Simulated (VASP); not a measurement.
Here is a VASP 6.6.1 calculation.

INCAR

```
ALGO = Normal
EDIFF = 1E-6
ENCUT = 500
GGA = PE
GGA_COMPAT = False
ISIF = 2
ISMEAR = 0
LASPH = True
LCHARG = False
LREAL = False
LWAVE = False
NBANDS = 38
NELM = 120
PREC = Accurate
SIGMA = 0.1
```

Contents of KPOINTS:

```
k-points
0
Gamma
  4 4 4
```

File POSCAR:

```
AlMoW3
1.0
    3.8266826354      0.0000000000      0.0000000000
    0.0000000000      3.8266826354      0.0000000000
    0.0000000000      0.0000000000      6.2889598978
Al Mo W
1 1 3
Direct
    0.5000000000      0.5000000000      0.9939977550
    0.0000000000      0.0000000000      0.6899603208
    0.0000000000      0.5000000000      0.3930278316
    0.0000000000      0.0000000000      0.0916772911
    0.5000000000      0.0000000000      0.3930278316
```

Potentials or basis: VASP PAW PBE potentials, release 64 (Al, Mo_sv, W_sv).

Run with:

```sh
$ cat potpaw_PBE.64/Al/POTCAR potpaw_PBE.64/Mo_sv/POTCAR potpaw_PBE.64/W_sv/POTCAR > POTCAR
$ mpirun -np 1 vasp_std > vasp.out
```

Question: What does it give for the band gap on the k mesh?

Answer: Zero (an odd number of electrons rules out a gap without spin polarisation).

Question: Estimate the largest force.

Answer: 0.232 eV/Å.

Question: What does it give for the pressure?

Answer: 0.4 GPa.

Forces on the atoms (eV/Å):
```
Al   0.000  0.000 -0.057
Mo   0.000  0.000 -0.224
W    0.000  0.000  0.024
W    0.000  0.000  0.232
W    0.000  0.000  0.024
```

Caveat: the k points lie up to 0.41 Å⁻¹ apart, too coarse for converged energies and pressures of a metal; spin-orbit coupling is left out, which moves the levels of the heavy elements.

The PBE single point behind this (5 atoms in its input) took 67 s on one MPI rank of Intel Xeon (Emerald Rapids). The host was shared, so the time is rough.
